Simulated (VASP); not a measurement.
# Al16N15F (a cell with a defect) in VASP: electric field gradients with PBE

Aim: the electric field gradients of Al16N15F (a cell with a defect) with PBE.

All numbers are computed with VASP 6.6.1; they aren't measurements. Logs are shortened: lines on timing, memory, paths and dates and some standing lists are left out, and cuts for length are marked.

### 1 The cell of the first run

The cell holds a defect, 32 atoms: a = 6.260 Å, b = 6.260 Å, c = 10.035 Å, α = 90.00°, β = 90.00°, γ = 120.00°.

### 2 Electric field gradients, PBE, collinear spin

INCAR reads:

```
  ALGO = Normal
  EDIFF = 1E-8
  ENCUT = 520
  GGA = PE
  ISIF = 2
  ISMEAR = -1
  ISPIN = 2
  KPAR = 2
  LASPH = T
  LCHARG = F
  LEFG = T
  LORBIT = 11
  LREAL = Auto
  LWAVE = F
  MAGMOM = 0 0 0 0 0 0.05 0 0 0 0.01 0 0 0 0.02 0 0 0.04 0 0 0 0.02 0.01 0.01 0.05 0.02 0 0 0.02 0 0 0.03 0.07
  NBANDS = 91
  NCORE = 2
  NELECT = 129.0
  NELM = 150
  NUPDOWN = 1.0
  PREC = Accurate
  SIGMA = 0.01
```

KPOINTS reads:

```
Automatic mesh
0
Gamma
  2 2 2
  0.5 0.5 0.5
```

POSCAR reads:

```
Al16N15F
1.0
    6.2595139128      0.0000000578      0.0000000000
   -3.1297570064      5.4208980350      0.0000000000
    0.0000000000      0.0000000000     10.0348065929
Al N F
16 15 1
Direct
    0.3305033290      0.1635023281      0.2500798298
    0.1701903232      0.3367689689      0.5019891045
    0.3395144760      0.1747453844      0.7539442769
    0.1696574396      0.3360183941      1.0020820807
    0.3326857239      0.6671104449      0.2512879955
    0.1825727045      0.8459180026      0.5117649783
    0.3394703970      0.6675833906      0.7539727472
    0.1720843597      0.8366946564      0.9980198221
    0.8354539201      0.1675319660      0.2475387003
    0.6560961721      0.3120173645      0.5045721996
    0.8420852687      0.1725888053      0.7517555654
    0.6663863758      0.3301228785      0.9972648368
    0.8263574107      0.6607332926      0.2191283409
    0.6676115356      0.8465394733      0.5060803281
    0.8440516022      0.6740126874      0.7512569382
    0.6673614241      0.8379274453      0.9976172781
    0.3338858922      0.1674974542      0.4406117752
    0.1696372780      0.3334323380      0.1920583217
    0.3340422764      0.1709281257      0.9415419173
    0.1736753617      0.3364649453      0.6904827699
    0.3364686469      0.6736629774      0.4424878002
    0.1653992919      0.8297961125      0.1907751891
    0.3345313422      0.6684925614      0.9418211265
    0.1823959419      0.8411535468      0.6984489627
    0.8364539557      0.1729048780      0.4386458482
    0.6628953012      0.3235292383      0.1870854546
    0.8366364636      0.1710095901      0.9395437272
    0.6748053919      0.3391038139      0.6898193119
    0.6660816381      0.8351076800      0.1883940136
    0.8340173937      0.6692518865      0.9431345529
    0.6738118757      0.8355674097      0.6920652559
    0.7342365931      0.6054003904      0.4061634622
```

Potentials or basis: VASP PAW PBE potentials, release 64 (Al, N, F).

On the command line:

```
$ cat potpaw_PBE.64/Al/POTCAR potpaw_PBE.64/N/POTCAR potpaw_PBE.64/F/POTCAR > POTCAR
$ mpirun -np 4 vasp_std > vasp.out
```

OUTCAR:

```text
EDIFF = 1E-8
   ENCUT = 520
   GGA = PE
   ISIF = 2
   ISMEAR = -1
   ISPIN = 2
   LASPH = T
   LORBIT = 11
   LREAL = Auto
   NELECT = 129.0
   NELM = 150
   NUPDOWN = 1.0
   PREC = Accurate

 ion  position               nearest neighbor table
   1  0.331  0.164  0.250-  18 1.89  22 1.90  26 1.91  17 1.91   4 3.08   8 3.09  10 3.11   2 3.11
                             9 3.11   5 3.11  12 3.12  13 3.12   6 3.14   5 3.15   9 3.15  13 3.17
   2  0.170  0.337  0.502-  20 1.89  17 1.91  25 1.92  21 1.92  11 3.07   5 3.09   7 3.10   3 3.10
                            14 3.11   1 3.11   6 3.11  10 3.12   9 3.13  10 3.14   6 3.15  14 3.15
   3  0.340  0.175  0.754-  19 1.88  20 1.89  24 1.89  28 1.93   6 3.01  12 3.02  10 3.04   8 3.06
                             4 3.07   7 3.09   2 3.10  11 3.11  15 3.12  15 3.14  11 3.15   7 3.17
   4  0.170  0.336  0.002-  19 1.89  23 1.90  18 1.91  27 1.91   9 3.06   3 3.07   7 3.07   1 3.08
                            11 3.08   5 3.08   8 3.13  12 3.13  16 3.13  16 3.13  12 3.13   8 3.13
   5  0.333  0.667  0.251-  22 1.89  18 1.90  29 1.91  21 1.92   4 3.08   2 3.09   8 3.11   1 3.11
                             9 3.12  16 3.13  13 3.13  14 3.14   9 3.14   1 3.15   6 3.17  13 3.17
   6  0.183  0.846  0.512-  24 1.87  17 1.88  21 1.90  10 2.94   3 3.01  15 3.02  14 3.03   7 3.04
                             2 3.11   1 3.14   2 3.15   5 3.17  14 3.23  10 3.32
   7  0.339  0.668  0.754-  24 1.88  23 1.89  20 1.90  31 1.92  16 3.02   6 3.04   8 3.05  14 3.06
                             4 3.07   3 3.09   2 3.10  11 3.11  15 3.12  15 3.14  11 3.15   3 3.17
   8  0.172  0.837  0.998-  23 1.88  19 1.90  30 1.91  22 1.93  13 2.90  15 3.05   7 3.05   3 3.06
                             1 3.09  12 3.09  16 3.10   5 3.11   4 3.13   4 3.13  16 3.16  12 3.17
   9  0.835  0.168  0.248-  26 1.88  18 1.90  29 1.90  25 1.92   4 3.06  16 3.08  12 3.09   1 3.11
                             5 3.12  10 3.12  14 3.12  13 3.13   2 3.13   5 3.14   1 3.15  13 3.16
  10  0.656  0.312  0.505-  25 1.86  17 1.86  28 1.86  32 1.92   6 2.94  14 2.95   3 3.04  11 3.05
                             1 3.11   9 3.12   2 3.12   2 3.14  15 3.16  14 3.31   6 3.32
  11  0.842  0.173  0.752-  27 1.88  20 1.90  28 1.91  31 1.92  14 3.03  10 3.05  12 3.06  16 3.06
                             2 3.07   4 3.08   7 3.11   3 3.11  15 3.13  15 3.13   3 3.15   7 3.15
  12  0.666  0.330  0.997-  27 1.88  19 1.89  26 1.91  30 1.92  13 2.86   3 3.02  11 3.06  16 3.08
                             9 3.09   8 3.09  15 3.09   1 3.12   4 3.13   4 3.13   8 3.17  16 3.18
  13  0.826  0.661  0.219-  29 1.84  26 1.86  22 1.86  32 1.94  12 2.86  16 2.87   8 2.90   1 3.12
                             5 3.13   9 3.13   9 3.16   5 3.17   1 3.17
  14  0.668  0.847  0.506-  31 1.87  25 1.89  21 1.91  32 2.02  10 2.95  11 3.03   6 3.03   7 3.06
                            15 3.10   2 3.11   9 3.12   5 3.14   2 3.15   6 3.23  10 3.31
  15  0.844  0.674  0.751-  31 1.89  24 1.91  28 1.92  30 1.93   6 3.02   8 3.05  16 3.09  12 3.09
                            14 3.10   3 3.12   7 3.12  11 3.13  11 3.13   7 3.14   3 3.14  10 3.16
  16  0.667  0.838  0.998-  23 1.89  27 1.90  30 1.90  29 1.91  13 2.87   7 3.02  11 3.06   9 3.08
                            12 3.08  15 3.09   8 3.10   5 3.13   4 3.13   4 3.13   8 3.16  12 3.18
  17  0.334  0.167  0.441-  10 1.86   6 1.88   2 1.91   1 1.91
  18  0.170  0.333  0.192-   1 1.89   9 1.90   5 1.90   4 1.91
  19  0.334  0.171  0.942-   3 1.88   4 1.89  12 1.89   8 1.90
  20  0.174  0.336  0.690-   3 1.89   2 1.89  11 1.90   7 1.90
  21  0.336  0.674  0.442-   6 1.90  14 1.91   5 1.92   2 1.92
  22  0.165  0.830  0.191-  13 1.86   5 1.89   1 1.90   8 1.93
  23  0.335  0.668  0.942-   8 1.88   7 1.89  16 1.89   4 1.90
  24  0.182  0.841  0.698-   6 1.87   7 1.88   3 1.89  15 1.91
  25  0.836  0.173  0.439-  10 1.86  14 1.89   2 1.92   9 1.92
  26  0.663  0.324  0.187-  13 1.86   9 1.88  12 1.91   1 1.91
  27  0.837  0.171  0.940-  12 1.88  11 1.88  16 1.90   4 1.91
  28  0.675  0.339  0.690-  10 1.86  11 1.91  15 1.92   3 1.93
  29  0.666  0.835  0.188-  13 1.84   9 1.90   5 1.91  16 1.91
  30  0.834  0.669  0.943-  16 1.90   8 1.91  12 1.92  15 1.93
  31  0.674  0.836  0.692-  14 1.87  15 1.89   7 1.92  11 1.92
  32  0.734  0.605  0.406-  10 1.92  13 1.94  14 2.02

  LATTYP: Found a hexagonal cell.
 ALAT       =     6.2595139128
 C/A-ratio  =     1.6031287306

  Lattice vectors:

 A1 = (   6.2595139128,   0.0000000578,   0.0000000000)
 A2 = (  -3.1297570064,   5.4208980350,   0.0000000000)
 A3 = (   0.0000000000,   0.0000000000,  10.0348065929)

Analysis of symmetry for initial positions (statically):
=====================================================================
 Subroutine PRICEL returns:
 Original cell was already a primitive cell.

 Routine SETGRP: Setting up the symmetry group for a
 hexagonal supercell.

 Subroutine GETGRP returns: Found  1 space group operations
 (whereof  1 operations were pure point group operations)
 out of a pool of 24 trial point group operations.

The static configuration has the point symmetry C_1 .

Analysis of symmetry for dynamics (positions and initial velocities):
=====================================================================
 Subroutine PRICEL returns:
 Original cell was already a primitive cell.

 Routine SETGRP: Setting up the symmetry group for a
[... 222 lines left out ...]
 spin component 1

 k-point     1 :       0.2500    0.2500    0.2500
  band No.  band energies     occupation
      1     -19.3093      1.00000
      2      -8.4493      1.00000
      3      -8.1011      1.00000
      4      -7.9031      1.00000
      5      -7.7445      1.00000
      6      -7.5366      1.00000
[... 937 lines left out ...]
     75      12.2736      0.00000
     76      12.4030      0.00000
 Fermi energy:         6.0399590116

 spin component 2

 k-point     1 :       0.2500    0.2500    0.2500
  band No.  band energies     occupation
      1     -19.1794      1.00000
      2      -8.4246      1.00000
      3      -8.0816      1.00000
      4      -7.8780      1.00000
      5      -7.7227      1.00000
      6      -7.5203      1.00000
[... 937 lines left out ...]
     75      12.3293      0.00000
     76      12.4659      0.00000
 [bands above 76 left out]

------------------------ aborting loop because EDIFF is reached ----------------------------------------

  FORCE on cell =-STRESS in cart. coord.  units (eV):
  Direction    XX          YY          ZZ          XY          YZ          ZX
  --------------------------------------------------------------------------------------
  -------------------------------------------------------------------------------------
  Total       -4.4177289     -5.1763308     -2.3542944     -0.3254073      1.5557538      1.9434748
  in kB      -20.7868551    -24.3563246    -11.0777228     -1.5311475      7.3203289      9.1446829
  external PRESSURE =     -18.7403008 kB  Pullay stress =       0.0000000 kB

 VOLUME and BASIS-vectors are now :
 -----------------------------------------------------------------------------
  energy-cutoff  :      520.00
  volume of cell :      340.50
      direct lattice vectors                 reciprocal lattice vectors
     6.259513913  0.000000058  0.000000000     0.159756813  0.092235641  0.000000000
    -3.129757006  5.420898035  0.000000000    -0.000000002  0.184471279  0.000000000
     0.000000000  0.000000000 10.034806593     0.000000000  0.000000000  0.099653141

 POSITION                                       TOTAL-FORCE (eV/Angst)
 -----------------------------------------------------------------------------------
      1.55707      0.88633      2.50950         0.123025     -0.035606     -0.120005
      0.01130      1.82559      5.03736        -0.083505      0.091191     -0.103153
      1.57828      0.94728      7.56569         0.138291     -0.060878     -0.071073
      0.01032      1.82152      0.02089        -0.117548      0.063186     -0.092019
     -0.00544      3.61634      2.52163         0.131159     -0.055792     -0.088925
     -1.50470      4.58564      5.13546         0.200742      0.024011     -0.026149
[... 24 lines left out ...]
      1.60261      4.52953      6.94474        -0.090698      0.126787      0.041217
      2.70121      3.28181      4.07577         0.033275      0.208117     -0.047062
 -----------------------------------------------------------------------------------
    total drift:                                0.012417     -0.007311      0.013720

  FREE ENERGIE OF THE ION-ELECTRON SYSTEM (eV)
  ---------------------------------------------------
  free  energy   TOTEN  =      -238.6854991311 eV

  energy  without entropy=     -238.6854991311  energy(sigma->0) =     -238.68549913

 Electric field gradients (V/A^2)
---------------------------------------------------------------------
 ion       V_xx      V_yy      V_zz      V_xy      V_xz      V_yz
---------------------------------------------------------------------
   1      -3.585    -1.753     5.338     3.567    -1.310     0.382
   2       0.907     1.640    -2.547     1.499    -0.113    -0.462
   3       1.986     0.524    -2.511     5.586    -1.911     1.604
   4      -1.557    -1.095     2.652     2.336     0.880    -0.001
   5      -2.062    -2.576     4.638     2.275    -1.187    -0.941
   6      11.482    -2.207    -9.275    13.924    12.775    10.981
[... 24 lines left out ...]
  31      -2.386    -1.706     4.092    -1.746    -3.635     1.394
  32     -41.003     9.376    31.627   -50.997   -38.031   -32.977
---------------------------------------------------------------------

 Electric field gradients after diagonalization (V/A^2)
 (convention: |V_zz| > |V_xx| > |V_yy|)
----------------------------------------------------------------------
 ion       V_xx      V_yy      V_zz     asymmetry (V_yy - V_xx)/ V_zz
----------------------------------------------------------------------
   1       5.529     0.959    -6.488       0.704
   2      -2.598    -0.253     2.851       0.822
   3      -6.085    -0.820     6.905       0.762
   4       2.902     0.838    -3.741       0.552
   5      -4.610    -0.476     5.086       0.813
   6     -17.599   -10.089    27.688       0.271
[... 24 lines left out ...]
  31      -4.458    -1.768     6.226       0.432
  32      55.339    37.311   -92.650       0.195
----------------------------------------------------------------------

           NMR quadrupolar parameters

 Cq : quadrupolar parameter    Cq=e*Q*V_zz/h
 eta: asymmetry parameters     (V_yy - V_xx)/ V_zz
 Q  : nuclear electric quadrupole moment in mb (millibarn)
----------------------------------------------------------------------
 ion       Cq(MHz)       eta       Q (mb)
----------------------------------------------------------------------
   1      -0.016       0.704       1.000
   2       0.007       0.822       1.000
   3       0.017       0.762       1.000
   4      -0.009       0.552       1.000
   5       0.012       0.813       1.000
   6       0.067       0.271       1.000
[... 24 lines left out ...]
  31       0.015       0.432       1.000
  32      -0.224       0.195       1.000
----------------------------------------------------------------------

 total charge

# of ion       s       p       d       tot
------------------------------------------
    1        0.362   0.425   0.000   0.787
    2        0.361   0.420   0.000   0.781
    3        0.365   0.433   0.000   0.799
    4        0.363   0.428   0.000   0.792
    5        0.362   0.422   0.000   0.784
    6        0.388   0.417   0.000   0.805
[... 24 lines left out ...]
   31        1.226   2.613   0.000   3.839
   32        1.755   4.398   0.000   6.153
--------------------------------------------------
tot         25.963  50.541   0.000  76.504

 magnetization (x)

# of ion       s       p       d       tot
------------------------------------------
    1       -0.000  -0.000   0.000  -0.000
    2       -0.000  -0.000   0.000  -0.000
    3        0.001   0.002   0.000   0.002
    4        0.000   0.000   0.000   0.001
    5       -0.000  -0.000   0.000  -0.000
    6        0.037   0.067   0.000   0.104
[... 24 lines left out ...]
   31        0.004   0.019   0.000   0.023
   32        0.017   0.048   0.000   0.064
--------------------------------------------------
tot          0.101   0.291   0.000   0.392
```

It took 9 min on 4 MPI ranks of AMD EPYC 7R43 (Zen 3), shared host; peak memory 0.48 GiB.

Results:

| Item | Value |
| --- | --- |
| Free energy | -238.6855 eV |
| Largest force | 0.333 eV/Å |
| Net moment | 1.00 μB per cell |
| Site moments | Al -0.00, +0.00, +0.10, +0.02, +0.03 (each value once); N +0.03, +0.00, +0.02, +0.01, +0.04, -0.00 (each value once); F +0.06 μB |
| Largest electric field gradient by atom | Al -6.5, +2.9, +6.9, -3.7, +5.1, +27.7, +4.9, +11.9, +9.0, +53.1, -5.2, -8.3, +69.2, +48.2, -5.7, +8.0; N +4.4, +1.8, -4.7, +2.3, -6.0, -4.6, -3.7, +3.1, +9.0, -7.3, -2.8, +5.7, -4.9, +6.6, +6.2; F -92.7 V/Å² |
| Valence electrons inside the program's atomic spheres | Al 0.79, 0.78, 0.80, 0.81, 0.76 (each value once); N 3.85, 3.86, 3.83, 3.84 (each value once); F 6.15 |

Forces in eV/Å, atoms in the order of the input:
```
Al   0.123 -0.036 -0.120
Al  -0.084  0.091 -0.103
Al   0.138 -0.061 -0.071
Al  -0.118  0.063 -0.092
Al   0.131 -0.056 -0.089
Al   0.201  0.024 -0.026
Al   0.102 -0.066 -0.093
Al  -0.123  0.061 -0.086
Al   0.103 -0.068 -0.085
Al  -0.013 -0.035  0.028
Al   0.075 -0.057 -0.078
Al  -0.113  0.065 -0.077
Al   0.137 -0.102 -0.102
Al  -0.274  0.038 -0.171
Al   0.108 -0.112 -0.038
Al  -0.121  0.068 -0.074
N   -0.058 -0.106  0.134
N   -0.175  0.085  0.130
N    0.168 -0.103  0.095
N   -0.167  0.091  0.094
N    0.138 -0.067  0.123
N   -0.224  0.090  0.071
N    0.190 -0.091  0.098
N   -0.233  0.041  0.101
N    0.228 -0.226  0.088
N   -0.115  0.162 -0.021
N    0.181 -0.113  0.083
N   -0.139  0.097  0.119
N   -0.193  0.084  0.049
N    0.183 -0.097  0.118
N   -0.091  0.127  0.041
F    0.033  0.208 -0.047
```

Electric field gradients, principal values (V/Å²):
| atom | least | middle | greatest (by size) |
| --- | --- | --- | --- |
| 1 Al | 0.959 | 5.529 | -6.488 |
| 2 Al | -0.253 | -2.598 | 2.851 |
| 3 Al | -0.820 | -6.085 | 6.905 |
| 4 Al | 0.838 | 2.902 | -3.741 |
| 5 Al | -0.476 | -4.610 | 5.086 |
| 6 Al | -10.089 | -17.599 | 27.688 |
| 7 Al | -0.924 | -3.954 | 4.878 |
| 8 Al | -2.379 | -9.539 | 11.919 |
| 9 Al | -2.019 | -6.969 | 8.988 |
| 10 Al | -24.892 | -28.179 | 53.072 |
| 11 Al | 0.500 | 4.652 | -5.153 |
| 12 Al | 1.200 | 7.092 | -8.292 |
| 13 Al | -30.565 | -38.638 | 69.202 |
| 14 Al | -20.464 | -27.691 | 48.155 |
| 15 Al | 0.512 | 5.230 | -5.743 |
| 16 Al | -2.775 | -5.273 | 8.048 |
| 17 N | -1.359 | -3.085 | 4.444 |
| 18 N | -0.265 | -1.549 | 1.814 |
| 19 N | 0.995 | 3.697 | -4.692 |
| 20 N | -0.690 | -1.651 | 2.341 |
| 21 N | 0.443 | 5.547 | -5.989 |
| 22 N | 0.190 | 4.403 | -4.592 |
| 23 N | 1.220 | 2.478 | -3.698 |
| 24 N | -0.945 | -2.184 | 3.129 |
| 25 N | -1.972 | -6.991 | 8.963 |
| 26 N | 0.473 | 6.851 | -7.324 |
| 27 N | 0.090 | 2.660 | -2.750 |
| 28 N | -1.330 | -4.353 | 5.683 |
| 29 N | 0.430 | 4.478 | -4.909 |
| 30 N | -2.519 | -4.074 | 6.593 |
| 31 N | -1.768 | -4.458 | 6.226 |
| 32 F | 37.311 | 55.339 | -92.650 |

Caveat: the k points lie up to 0.58 Å⁻¹ apart; the cell carries a net charge on a neutralising background, which shifts energy and pressure; the cell is charged against a uniform background, so pressure and absolute levels hang on convention; without QUAD_EFG the Cq values of the log hold for a quadrupole moment of 1 mb, not for the nuclei; the total moment is fixed, so each spin has its own Fermi level and the state may be an excited one.
